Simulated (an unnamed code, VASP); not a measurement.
# Two plane-wave programs on WSeS

The input INCAR:

```
ALGO = Normal ; DIPOL = 0.5 0.5 0.629
EDIFF = 1E-6 ; ENCUT = 400
GGA = PS ; GGA_COMPAT = F
IDIPOL = 3 ; ISIF = 2
ISMEAR = 0 ; IVDW = 12
LASPH = T ; LCHARG = F
LDIPOL = T ; LREAL = F
LWAVE = F ; NBANDS = 20
NELM = 120 ; NELMDL = -8
PREC = Accurate ; SIGMA = 0.04
```

File KPOINTS:

```
k-points
0
Gamma
  12 12 1
```

Contents of POSCAR:

```
WSeS
1.0
    3.2277828047      0.0000000000      0.0000000000
   -1.6138914023      2.7953419068      0.0000000000
    0.0000000000      0.0000000000     24.5200000000
S W Se
1 1 1
Direct
    0.6666666667      0.3333333333      0.5646505384
    0.3333333333      0.6666666667      0.6264610764
    0.6666666667      0.3333333333      0.6956529214
```

Input for the unnamed code:

```yaml
crystal:
  lattice:
    - [3.2277828047, 0.0, 0.0]
    - [-1.6138914023, 2.7953419068, 0.0]
    - [0.0, 0.0, 24.52]
  atoms:
    - { symbol: S, position: [0.6666666667, 0.3333333333, 0.5646505384] }
    - { symbol: W, position: [0.3333333333, 0.6666666667, 0.6264610764] }
    - { symbol: Se, position: [0.6666666667, 0.3333333333, 0.6956529214] }
basis:
  ecutwfc: 420
kpoints:
  mp_grid: { grid: [12, 12, 1] }
hamiltonian:
  xc: pbesol
  dispersion: d3bj
  pseudopotentials: { kind: paw, paw: { folder: soft_1 } }
scf:
  occupations: { method: gaussian, width: 0.04 }
  n_extra_bands: 7
  max_iter: 160
output:
  forces: true
  eigenvalues: true
  write_density: true
  write_potential: true
  elf: true
  volumetric_format: npy
efield:
  axis: 3
  dipole_correction: true
```

Alike in both runs: task single point; functional PBEsol; dispersion D3(BJ); k mesh 12 × 12 × 1; occupations gaussian, width 0.04 eV; no spin polarisation.

|  | VASP | unnamed code |
| --- | --- | --- |
| version | VASP 6.6.1 | unnamed code |
| potentials or method | VASP PAW PBE potentials, release 64 (S, W_sv, Se), cutoff 400 eV | scalar-relativistic, plane waves, PAW |
| valence electrons in the cell | 26 | 36 |

|  | VASP | unnamed code | unnamed code less VASP |
| --- | --- | --- | --- |
| gap on the k mesh at the Fermi level (eV) | 1.73 | 1.73 | +0.001 |
| least direct gap on the mesh (eV) | 1.73 | 1.73 | +0.001 |
| rms of the force components (eV/Å) | 0.063 | 0.063 | 0.0000 |

VASP's potentials were made for PBE, not for PBEsol, and the unnamed code warns of the same on its side. Atom by atom the forces differ by 0.025 eV/Å (rms over components). VASP's potentials hold 26 valence electrons a cell and the unnamed code's 36, so a difference there can come from the potentials and not from the codes. The unnamed code's warnings: xc potential rough in thin density.

Neither program's run includes spin-orbit coupling.

How long it took:

|  | unnamed code | VASP |
| --- | --- | --- |
| wall time | 7.3 s | not given |
| run on | 2 threads | 1 core |
| processor | Arm Neoverse V1 | Intel Xeon 8259CL |
| launch command | `dft run input.yaml --threads 2 --pin off --max-ram 5120MiB --backend cpu --events-out ev --progress --plain --runs-dir out` | `mpirun -np 1 vasp_std > vasp.out` |

Each run was timed once on a shared host, so it is rough. A time includes anything else that the run computed. The unnamed code was a development build.
